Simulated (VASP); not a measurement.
Runs of VASP 6.6.1 on Co. The structure is that of space group P6_3/mmc (No. 194), or close to it. The cells are those of the table. 

```csv
cell,gap on the mesh (eV),pressure (GPa),moment (μB)
"a = 2.418, b = 2.418, c = 4.418 Å, angles 90.0, 90.0, 120.0°, 2 atoms",none,(c),3.31
"a = 2.721, b = 2.721, c = 3.764 Å, angles 90.0, 90.0, 120.0°, 2 atoms",none,-21.7,3.34
"a = 2.317, b = 2.317, c = 4.091 Å, angles 90.0, 90.0, 120.0°, 2 atoms",none,27.6,3.05
"a = 2.418, b = 2.418, c = 3.764 Å, angles 90.0, 90.0, 120.0°, 2 atoms",none,(b),(a)
```

Alike in all rows: task single point; level PBEsol; potentials or basis VASP PAW PBE potentials, release 64 (Co); spin collinear, ferromagnetic start; k mesh 24 × 24 × 12; cutoff (eV) 520; smearing gaussian 0.15 eV.

Problem. Fill in the values left out.

Solution. (a) 2.97; (b) 24.2; (c) -12.2.

Caveats: the PAW data sets were made with another functional, which shifts forces and pressure a little; the stress differs along the axes, from -32 to -2 GPa (at least some runs); the stress differs along the axes, from -30 to -6 GPa (at least some runs); the stress differs along the axes, from 1 to 41 GPa (at least some runs); the stress differs along the axes, from 19 to 35 GPa (at least some runs).

A gap of «none» marks levels without a gap at the run's occupations.

Time and hardware: 4 timed runs behind this (PBEsol single point; inputs of 2 atoms) needed 4.3 to 9.8 min of wall time each, on one MPI rank of AMD EPYC 7R13 (Zen 3) or Intel Xeon 8259CL. Launch command: `mpirun -np 1 vasp_std > vasp.out`. The hosts were shared with other jobs.
